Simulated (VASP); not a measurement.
# InGaAs3 (P6_3/mmc) in VASP: single point with PBEsol

Aim: the single point of InGaAs3 with PBEsol.

All numbers are computed with VASP 6.6.1; they aren't measurements. Logs are shortened: lines on timing, memory, paths and dates and some standing lists are left out, and cuts for length are marked.

**1. The cell of the first run**

The structure is hexagonal, space group P6_3/mmc (No. 194). Conventional cell: a = 3.919 Å, b = 3.919 Å, c = 14.252 Å, α = 90.00°, β = 90.00°, γ = 120.00°. As (site symmetry 3m) has 1 Ga at 2.31 Å and 3 In at 2.58 Å within 3.1 Å. As (site symmetry -6m2) has 3 Ga at 2.26 Å within 3.0 Å. Within 3.0 Å of Ga (site symmetry -6m2) lie 5 As at 2.26 to 2.31 Å. In (site symmetry -3m) has 6 As at 2.58 Å within 3.4 Å.

**2. Single point, PBEsol**

Input file INCAR:

```
SYSTEM = InGaAs3
PREC = Accurate
ENCUT = 500
EDIFF = 1E-6
ISMEAR = -1
SIGMA = 0.0158
LREAL = .FALSE.
LASPH = .TRUE.
NELM = 120
ALGO = Normal
ISIF = 2
LWAVE = .FALSE.
LCHARG = .TRUE.
GGA = PS
LELF = .TRUE.
LVHAR = .TRUE.
NBANDS = 52
GGA_COMPAT = .FALSE.
```

Input file KPOINTS:

```
Automatic mesh
0
G
  10 10 3
  0 0 0
```

Input file POSCAR:

```
InGaAs3
1.0
    1.9592845859      3.3935804493      0.0000000000
   -1.9592845859      3.3935804493      0.0000000000
    0.0000000000      0.0000000000     14.2524740000
As Ga In
6 2 2
Direct
    0.3333333333      0.3333333333      0.0876286099
    0.6666666667      0.6666666667      0.5876286099
    0.3333333333      0.3333333333      0.4123713901
    0.6666666667      0.6666666667      0.9123713901
    0.0000000000      0.0000000000      0.2500000000
    0.0000000000      0.0000000000      0.7500000000
    0.3333333333      0.3333333333      0.2500000000
    0.6666666667      0.6666666667      0.7500000000
    0.0000000000      0.0000000000      0.0000000000
    0.0000000000      0.0000000000      0.5000000000
```

Potentials or basis: VASP PAW PBE potentials, release 64 (As, Ga_d, In_d).

The run is started by

```sh
$ cat potpaw_PBE.64/As/POTCAR potpaw_PBE.64/Ga_d/POTCAR potpaw_PBE.64/In_d/POTCAR > POTCAR
$ mpirun -np 1 vasp_std > vasp.out
```

OUTCAR:

```text
SYSTEM = InGaAs3
   PREC = Accurate
   ENCUT = 500
   EDIFF = 1E-6
   ISMEAR = -1
   LREAL = .FALSE.
   LASPH = .TRUE.
   NELM = 120
   ISIF = 2
   GGA = PS

 ion  position               nearest neighbor table
   1  0.333  0.333  0.088-   7 2.31   9 2.58   9 2.58   9 2.58
   2  0.667  0.667  0.588-   8 2.31  10 2.58  10 2.58  10 2.58
   3  0.333  0.333  0.412-   7 2.31  10 2.58  10 2.58  10 2.58
   4  0.667  0.667  0.912-   8 2.31   9 2.58   9 2.58   9 2.58
   5  0.000  0.000  0.250-   7 2.26   7 2.26   7 2.26
   6  0.000  0.000  0.750-   8 2.26   8 2.26   8 2.26
   7  0.333  0.333  0.250-   5 2.26   5 2.26   5 2.26   3 2.31   1 2.31
   8  0.667  0.667  0.750-   6 2.26   6 2.26   6 2.26   4 2.31   2 2.31
   9  0.000  0.000  0.000-   1 2.58   4 2.58   4 2.58   4 2.58   1 2.58   1 2.58
  10  0.000  0.000  0.500-   2 2.58   3 2.58   2 2.58   2 2.58   3 2.58   3 2.58

  LATTYP: Found a hexagonal cell.
 ALAT       =     3.9185691718
 C/A-ratio  =     3.6371627946

  Lattice vectors:

 A1 = (   1.9592845859,  -3.3935804493,   0.0000000000)
 A2 = (   1.9592845859,   3.3935804493,   0.0000000000)
 A3 = (   0.0000000000,   0.0000000000,  14.2524740000)

Analysis of symmetry for initial positions (statically):
=====================================================================
 Subroutine PRICEL returns:
 Original cell was already a primitive cell.

 Routine SETGRP: Setting up the symmetry group for a
 hexagonal supercell.

 Subroutine GETGRP returns: Found 24 space group operations
 (whereof 12 operations were pure point group operations)
 out of a pool of 24 trial point group operations.

The static configuration has the point symmetry D_3d.
 The point group associated with its full space group is D_6h.

Analysis of symmetry for dynamics (positions and initial velocities):
=====================================================================
 Subroutine PRICEL returns:
 Original cell was already a primitive cell.

 Routine SETGRP: Setting up the symmetry group for a
 hexagonal supercell.

 Subroutine GETGRP returns: Found 24 space group operations
 (whereof 12 operations were pure point group operations)
 out of a pool of 24 trial point group operations.

The dynamic configuration has the point symmetry D_3d.
 The point group associated with its full space group is D_6h.

 Subroutine INISYM returns: Found 24 space group operations
 (whereof 12 operations are pure point group operations),
 and found     1 'primitive' translations

[... 117 lines left out ...]
   ISYM   =      2    0-nonsym 1-usesym 2-fastsym
   POTIM  = 0.5000    time-step for ionic-motion
   TEBEG  =    0.0;   TEEND  =   0.0 temperature during run
   PSTRESS=    0.0 pullay stress
   NELECT =      82.0000    total number of electrons
   NUPDOWN=      -1.0000    fix difference up-down
   EMIN   =  10.00;   EMAX   =-10.00  energy-range for DOS
   EFERMI =   0.00;   METHOD = LEGACY
   ISMEAR =    -1;   SIGMA  =   0.02  broadening in eV -4-tet -1-fermi 0-gaus
   EFERMI_NEDOS =   21; number of points for ismear=-14 and -15
   IALGO  =     38    algorithm
   IMIX   =      4    mixing-type and parameters
     AMIX     =   0.40;   BMIX     =  1.00
     AMIX_MAG =   1.60;   BMIX_MAG =  1.00
  volume/ion in A,a.u.               =      18.95       127.90
  Fermi-wavevector in a.u.,A,eV,Ry     =   1.238191  2.339841 20.859306  1.533116
  Thomas-Fermi vector in A             =   2.372726
   LORBIT       =      0    0 simple, 1 ext, 2 COOP (PROOUT), +10 PAW based schemes
   GGA     = PS    functional components
   LHFCALC =     F    Hartree Fock is set to
   AEXX    =    0.0000 exact exchange contribution
   IVDW    =     0    specifies the selected vdW correction
   LEPSILON=     F    determine dielectric tensor
   LRPA    =     F    only Hartree local field effects (RPA)
 non-spin polarized calculation
  energy-cutoff  :      500.00
  volume of cell :      189.53
 maximum number of plane-waves:      4843
 NGX is ok and might be reduce to    30

 number of electron      82.0000034 magnetization

 Free energy of the ion-electron system (eV)
  ---------------------------------------------------
  ext. energy  EPLUGINS =         0.00000000
  ---------------------------------------------------
  free energy    TOTEN  =       -37.47586015 eV

  energy without entropy =      -37.47117636  energy(sigma->0) =      -37.47351826

 E-fermi :   7.1605     XC(G=0): -10.8659

 val. band max:        7.1519643885   @ k =   0.2000   0.1000   0.3333
 cond. band min:       7.1670267134   @ k =   0.4000   0.0000   0.3333
 fundamental gap:      0.0150623249
 Fermi energy:         7.1605036059

 k-point     1 :       0.0000    0.0000    0.0000
  band No.  band energies     occupation
      1      -8.7824      2.00000
      2      -8.7710      2.00000
      3      -8.6024      2.00000
      4      -8.6024      2.00000
      5      -8.6024      2.00000
      6      -8.6024      2.00000
[... 1309 lines left out ...]
     51      12.7454      0.00000
     52      13.1424      0.00000

 [... further k-points ...]

------------------------ aborting loop because EDIFF is reached ----------------------------------------

  FORCE on cell =-STRESS in cart. coord.  units (eV):
  Direction    XX          YY          ZZ          XY          YZ          ZX
  --------------------------------------------------------------------------------------
  -------------------------------------------------------------------------------------
  Total       29.7773996     29.7773996     32.7821383      0.0000000      0.0000000     -0.0000000
  in kB      251.7221469    251.7221469    277.1225944      0.0000000      0.0000000     -0.0000000
  external PRESSURE =     260.1889627 kB  Pullay stress =       0.0000000 kB

 VOLUME and BASIS-vectors are now :
 -----------------------------------------------------------------------------
  energy-cutoff  :      500.00
  volume of cell :      189.53
      direct lattice vectors                 reciprocal lattice vectors
     1.959284586  3.393580449  0.000000000     0.255195189  0.147337011  0.000000000
    -1.959284586  3.393580449  0.000000000    -0.255195189  0.147337011  0.000000000
     0.000000000  0.000000000 14.252474000     0.000000000  0.000000000  0.070163257

 POSITION                                       TOTAL-FORCE (eV/Angst)
 -----------------------------------------------------------------------------------
      0.00000      2.26239      1.24892         0.000000      0.000000     -0.014173
      0.00000      4.52477      8.37516         0.000000      0.000000     -0.014173
      0.00000      2.26239      5.87731         0.000000      0.000000      0.014173
      0.00000      4.52477     13.00355         0.000000      0.000000      0.014173
      0.00000      0.00000      3.56312        -0.000000     -0.000000     -0.000000
      0.00000      0.00000     10.68936         0.000000      0.000000      0.000000
      0.00000      2.26239      3.56312         0.000000      0.000000      0.000000
      0.00000      4.52477     10.68936         0.000000     -0.000000     -0.000000
      0.00000      0.00000      0.00000         0.000000      0.000000     -0.000000
      0.00000      0.00000      7.12624         0.000000      0.000000     -0.000000
 -----------------------------------------------------------------------------------
    total drift:                                0.000000     -0.000000     -0.000000

  FREE ENERGIE OF THE ION-ELECTRON SYSTEM (eV)
  ---------------------------------------------------
  free  energy   TOTEN  =       -37.4758601539 eV

  energy  without entropy=      -37.4711763576  energy(sigma->0) =      -37.47351826
```

stdout:

```text
POSCAR found type information on POSCAR AsGaIn
 POSCAR found :  3 types and      10 ions
 scaLAPACK will be used
 -----------------------------------------------------------------------------
|                                                                             |
|                                                                             |
|     You enforced a specific xc type in the INCAR file but a different       |
|     I HOPE YOU KNOW WHAT YOU ARE DOING!                                     |
|                                                                             |
 -----------------------------------------------------------------------------

 LDA part: xc-table for (Slater+PW92), standard interpolation
 POSCAR, INCAR and KPOINTS ok, starting setup
 FFT: planning ... GRIDC
 FFT: planning ... GRID_SOFT
 FFT: planning ... GRID
 WAVECAR not read
 entering main loop
```

Wall time 6 min (1 thread of Oxide Virtual Turin-like, shared host); peak memory 0.4 GiB.

Results:

```
Free energy            : -37.4759 eV
Pressure               : 26.0 GPa
Largest force          : 0.014 eV/Å
Band gap on the k mesh : zero (bands 41 and 42 overlap by 0.44 eV)
```

Forces on the atoms (eV/Å):
```
As   0.000  0.000 -0.014
As   0.000  0.000 -0.014
As   0.000  0.000  0.014
As   0.000  0.000  0.014
As   0.000  0.000  0.000
As   0.000  0.000  0.000
Ga   0.000  0.000  0.000
Ga   0.000  0.000  0.000
In   0.000  0.000  0.000
In   0.000  0.000  0.000
```

Stress tensor (GPa, compression positive):
```
25.17  0.00  0.00
 0.00 25.17  0.00
 0.00  0.00 27.71
```

Levels at points of the mesh, in eV from the Fermi level:
```tsv
k point	band 39	band 40	band 41	band 42	band 43	band 44
(0.00, 0.00, 0.00)	-0.46	-0.25	-0.25	-0.04	-0.04	0.81
(0.50, 0.00, 0.00)	-1.03	-0.90	-0.39	-0.27	-0.25	0.79
```

Caveat: the cell stands under pressure; semilocal functionals underestimate gaps, and a narrow one can read as zero; the PAW data sets were made with another functional, which shifts forces and pressure a little; spin-orbit coupling is left out, which moves the levels of the heavy elements.
